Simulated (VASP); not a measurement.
# SiO2 (P6_422) in VASP: a series of runs, part 2 of 2

VASP 6.6.1. Earlier steps stand in the parts before.

**3. Single point, LDA**

This run uses another cell than the first one, of 13.50 Å³/atom.

Input file INCAR:

```
SYSTEM = SiO2
PREC = Accurate
ENCUT = 520
EDIFF = 1E-7
ISMEAR = 0
SIGMA = 0.05
LREAL = .False.
LASPH = .True.
NELM = 80
ALGO = Normal
ISIF = 2
LWAVE = .False.
LCHARG = .True.
LELF = .True.
LVHAR = .True.
NBANDS = 34
```

Input file KPOINTS:

```
Automatic mesh
0
Gamma
  6 6 4
  0 0 0
```

Input file POSCAR:

```
SiO2
1.0
    5.0386983803      0.0000000000      0.0000000000
   -2.5193491901      4.3636407993      0.0000000000
    0.0000000000      0.0000000000      5.5248550125
Si O
3 6
Direct
    0.0000000000      0.5000000000      0.3333333333
    0.5000000000      0.5000000000      0.6666666667
    0.5000000000      0.0000000000      0.0000000000
    0.5843949023      0.7921974511      0.8333333333
    0.7921974511      0.5843949023      0.5000000000
    0.7921974511      0.2078025489      0.1666666667
    0.4156050977      0.2078025489      0.8333333333
    0.2078025489      0.4156050977      0.5000000000
    0.2078025489      0.7921974511      0.1666666667
```

Potentials or basis: VASP PAW LDA potentials, release 64 (Si, O).

Run with:

```bash
$ cat potpaw_LDA.64/Si/POTCAR potpaw_LDA.64/O/POTCAR > POTCAR
$ mpirun -np 1 vasp_std > vasp.out
```

OUTCAR:

```text
SYSTEM = SiO2
   PREC = Accurate
   ENCUT = 520
   EDIFF = 1E-7
   ISMEAR = 0
   LREAL = .False.
   LASPH = .True.
   NELM = 80
   ISIF = 2

 ion  position               nearest neighbor table
   1  0.000  0.500  0.333-   6 1.60   9 1.60   8 1.60   5 1.60   3 3.12   3 3.12   2 3.12   2 3.12

   2  0.500  0.500  0.667-   4 1.60   7 1.60   5 1.60   8 1.60   3 3.12   3 3.12   1 3.12   1 3.12

   3  0.500  0.000  0.000-   6 1.60   9 1.60   7 1.60   4 1.60   2 3.12   2 3.12   1 3.12   1 3.12

   4  0.584  0.792  0.833-   2 1.60   3 1.60
[... 993 lines left out ...]
  Total        0.4312556      0.4312556      0.4820451      0.0000000      0.0000000      0.0000000
  in kB        5.6879674      5.6879674      6.3578460      0.0000000      0.0000000      0.0000000
  external PRESSURE =       5.9112603 kB  Pullay stress =       0.0000000 kB

 VOLUME and BASIS-vectors are now :
 -----------------------------------------------------------------------------
  energy-cutoff  :      520.00
  volume of cell :      121.48
      direct lattice vectors                 reciprocal lattice vectors
     5.038698380  0.000000000  0.000000000     0.198463953  0.114583217  0.000000000
    -2.519349190  4.363640799  0.000000000     0.000000000  0.229166434  0.000000000
     0.000000000  0.000000000  5.524855012     0.000000000  0.000000000  0.181000225

 POSITION                                       TOTAL-FORCE (eV/Angst)
 -----------------------------------------------------------------------------------
     -1.25967      2.18182      1.84162         0.000000     -0.000000      0.000000
      1.25967      2.18182      3.68324         0.000000     -0.000000      0.000000
      2.51935      0.00000      0.00000         0.000000     -0.000000     -0.000000
      0.94877      3.45687      4.60405         0.006442      0.003719     -0.000000
      2.51935      2.55009      2.76243         0.000000      0.007439     -0.000000
      3.46812      0.90678      0.92081         0.006442     -0.003719      0.000000
      1.57058      0.90678      4.60405        -0.006442     -0.003719     -0.000000
      0.00000      1.81355      2.76243        -0.000000     -0.007439      0.000000
     -0.94877      3.45687      0.92081        -0.006442      0.003719      0.000000
 -----------------------------------------------------------------------------------
    total drift:                                0.000000     -0.000000     -0.000001

  FREE ENERGIE OF THE ION-ELECTRON SYSTEM (eV)
  ---------------------------------------------------
  free  energy   TOTEN  =       -77.8102208865 eV

  energy  without entropy=      -77.8102208865  energy(sigma->0) =      -77.81022089
```

OSZICAR:

```text
N       E                     dE             d eps       ncg     rms          rms(c)
DAV:   1     0.275875111381E+03    0.27588E+03   -0.24983E+04  1428   0.130E+03
DAV:   2    -0.686925458483E+02   -0.34457E+03   -0.33284E+03  1850   0.303E+02
DAV:   3    -0.879902477100E+02   -0.19298E+02   -0.19215E+02  1832   0.754E+01
DAV:   4    -0.882050411817E+02   -0.21479E+00   -0.21459E+00  1776   0.900E+00
DAV:   5    -0.882082145239E+02   -0.31733E-02   -0.31716E-02  1814   0.108E+00    0.265E+01
DAV:   6    -0.780850845979E+02    0.10123E+02   -0.36894E+01  1658   0.320E+01    0.133E+01
DAV:   7    -0.779195927133E+02    0.16549E+00   -0.10575E+00  1728   0.491E+00    0.457E+00
DAV:   8    -0.778262506381E+02    0.93342E-01   -0.57675E-02  1800   0.163E+00    0.176E+00
DAV:   9    -0.778096497783E+02    0.16601E-01   -0.21213E-02  1824   0.998E-01    0.275E-01
DAV:  10    -0.778102750588E+02   -0.62528E-03   -0.21416E-03  1760   0.245E-01    0.982E-02
DAV:  11    -0.778102203592E+02    0.54700E-04   -0.62363E-04  1760   0.146E-01    0.153E-02
DAV:  12    -0.778102207018E+02   -0.34265E-06   -0.13980E-05  1752   0.214E-02    0.812E-03
DAV:  13    -0.778102208155E+02   -0.11366E-06   -0.42802E-06  1776   0.111E-02    0.355E-03
DAV:  14    -0.778102208865E+02   -0.71021E-07   -0.91880E-08  1280   0.178E-03
   1 F= -.77810221E+02 E0= -.77810221E+02  d E =-.255114E-12
```

stdout:

```text
POSCAR found type information on POSCAR SiO
 POSCAR found :  2 types and       9 ions
 scaLAPACK will be used
 LDA part: xc-table for (Slater(with rela. corr.)+CA(PZ))
 , standard interpolation
 POSCAR, INCAR and KPOINTS ok, starting setup
 FFT: planning ... GRIDC
 FFT: planning ... GRID_SOFT
 FFT: planning ... GRID
 WAVECAR not read
 entering main loop
```

It took 2.6 min on 1 thread of Intel Xeon 8259CL, shared host; peak memory 0.23 GiB.

Results:

| Property | Result |
| --- | --- |
| Free energy | -77.8102 eV |
| Pressure | 0.6 GPa |
| Largest force | 0.007 eV/Å |
| Band gap on the k mesh | 5.49 eV (least direct gap 5.68 eV) |

Forces in eV/Å, atoms in the order of the input:
```
Si   0.000  0.000  0.000
Si   0.000  0.000  0.000
Si   0.000  0.000  0.000
O    0.006  0.004  0.000
O    0.000  0.007  0.000
O    0.006 -0.004  0.000
O   -0.006 -0.004  0.000
O    0.000 -0.007  0.000
O   -0.006  0.004  0.000
```

Levels at points of the mesh, in eV from the valence-band top:
```tsv
k point	band 21	band 22	band 23	band 24	band 25	band 26	band 27	band 28
(0.00, 0.00, 0.00)	-1.02	-0.49	-0.49	-0.19	5.49	8.73	8.73	9.02
(0.50, 0.00, 0.00)	-1.20	-1.02	-0.36	0.00	7.54	8.39	9.40	9.46
(0.00, 0.00, 0.50)	-1.21	-0.29	0.00	0.00	7.32	7.32	8.19	9.62
(0.50, 0.00, 0.50)	-0.95	-0.75	-0.71	-0.35	8.58	8.98	9.02	9.15
```

A k mesh can miss the band edges.

**4. Relaxation of cell and atoms, LDA**

Input file INCAR:

```
PREC     = Accurate       # precision mode
ENCUT    = 600            # plane-wave cutoff, eV
EDIFF    = 1E-6           # SCF threshold, eV
ISMEAR   = 0              # smearing method
SIGMA    = 0.02           # smearing width, eV
LREAL    = False          # projectors in reciprocal space
LASPH    = True           # aspherical terms in the spheres
NELM     = 60             # most SCF steps
ALGO     = Normal         # electronic algorithm
ISIF     = 3              # what is computed and relaxed
LWAVE    = False          # write WAVECAR
LCHARG   = False          # write CHGCAR
IBRION   = 2              # ionic algorithm
NSW      = 100            # ionic steps
EDIFFG   = -0.005         # ionic threshold
```

Input file KPOINTS:

```
Automatic mesh
0
Gamma
  6 6 4
```

Input file POSCAR:

```
SiO2
1.0
    5.0605222284      0.0000000000      0.0000000000
   -2.5302611142      4.3825408062      0.0000000000
    0.0000000000      0.0000000000      5.5413533100
Si O
3 6
Direct
    0.0000000000      0.5000000000      0.3333333300
    0.5000000000      0.5000000000      0.6666666700
    0.5000000000      0.0000000000      0.0000000000
    0.5827892600      0.7913946300      0.8333333300
    0.7913946300      0.5827892600      0.5000000000
    0.7913946300      0.2086053700      0.1666666700
    0.4172107400      0.2086053700      0.8333333300
    0.2086053700      0.4172107400      0.5000000000
    0.2086053700      0.7913946300      0.1666666700
```

Run with:

```bash
$ cat potpaw_LDA.64/Si/POTCAR potpaw_LDA.64/O/POTCAR > POTCAR
$ mpirun -np 1 vasp_std > vasp.out
```

Wall time 6.3 min (1 thread of Intel Xeon 8259CL, shared host); peak memory 0.25 GiB.

Results (log left out):

| Property | Result |
| --- | --- |
| Free energy | -77.8406 eV |
| Relaxed volume | 13.52 Å³/atom |
| Relaxed cell | a = 5.043 Å, b = 5.043 Å, c = 5.526 Å, α = 90.00°, β = 90.00°, γ = 120.00° |
| Space group after relaxing (to 0.1 Å) | P6_422 (No. 181) |
| Energy gained by relaxing | 0.6 meV/atom |
| Ionic steps | 5 |
| Pressure after relaxing | 0.0 GPa |
| Band gap on the k mesh | 5.49 eV (least direct gap 5.68 eV) |

Stress tensor (GPa, compression positive):
```
-0.05  0.00  0.00
 0.00 -0.05  0.00
 0.00  0.00  0.05
```

Step by step:
| step | energy change (eV) | largest force (eV/Å) | pressure (GPa) | volume (Å³) |
| --- | --- | --- | --- | --- |
| 1 | 0.0000 | 0.0156 | -1.42 | 122.90 |
| 2 | 0.0034 | 0.1330 | 1.94 | 120.75 |
| 3 | -0.0041 | 0.0458 | -0.02 | 121.98 |
| 4 | -0.0046 | 0.0310 | -0.02 | 121.90 |
| 5 | -0.0050 | 0.0019 | -0.01 | 121.72 |

Final structure:
```cif
data_structure
_symmetry_space_group_name_H-M 'P 1'
_symmetry_Int_Tables_number 1
_cell_length_a 5.0430
_cell_length_b 5.0430
_cell_length_c 5.5264
_cell_angle_alpha 90.000
_cell_angle_beta 90.000
_cell_angle_gamma 120.000
_cell_volume 121.72
loop_
_atom_site_label
_atom_site_type_symbol
_atom_site_fract_x
_atom_site_fract_y
_atom_site_fract_z
_atom_site_occupancy
Si1 Si 0.00000 0.50000 0.33333 1
Si2 Si 0.50000 0.50000 0.66667 1
Si3 Si 0.50000 0.00000 0.00000 1
O1 O 0.58415 0.79207 0.83333 1
O2 O 0.79207 0.58415 0.50000 1
O3 O 0.79207 0.20793 0.16667 1
O4 O 0.41585 0.20793 0.83333 1
O5 O 0.20792 0.41585 0.50000 1
O6 O 0.20792 0.79207 0.16667 1
```

Levels at points of the mesh, in eV from the valence-band top:
```csv
k point,band 22,band 23,band 24,band 25,band 26,band 27
"(0.00, 0.00, 0.00)",-0.49,-0.49,-0.19,5.49,8.73,8.73
"(0.50, 0.00, 0.00)",-1.02,-0.36,0.00,7.53,8.38,9.39
"(0.00, 0.00, 0.50)",-0.29,0.00,0.00,7.31,7.31,8.19
"(0.50, 0.00, 0.50)",-0.75,-0.71,-0.35,8.56,8.98,9.00
```

A k mesh can miss the band edges.

**5. The runs side by side**

```csv
task,cell,cutoff (eV),smearing,gap on the mesh (eV),pressure (GPa),largest force (eV/Å)
relaxation of cell and atoms,"relaxed to -1 GPa from a = 5.055, b = 5.055, c = 5.543 Å, angles 90.0, 90.0, 120.0°, 9 atoms",600,gaussian 0.02 eV,5.46,-1.0,0.01
single point,"a = 5.039, b = 5.039, c = 5.525 Å, angles 90.0, 90.0, 120.0°, 9 atoms",520,gaussian 0.05 eV,5.49,0.6,0.01
relaxation of cell and atoms,"relaxed from a = 5.061, b = 5.061, c = 5.541 Å, angles 90.0, 90.0, 120.0°, 9 atoms",600,gaussian 0.02 eV,5.49,0.0,-
```

Alike in all rows: level LDA; potentials or basis VASP PAW LDA potentials, release 64 (Si, O); no spin polarisation; k mesh 6 × 6 × 4.

Caveats: the cell is relaxed towards a set pressure, so the run minimises the enthalpy, not the energy (at least some runs).

Total energies depend on the potentials used, so only differences within one code and one set of settings carry meaning.
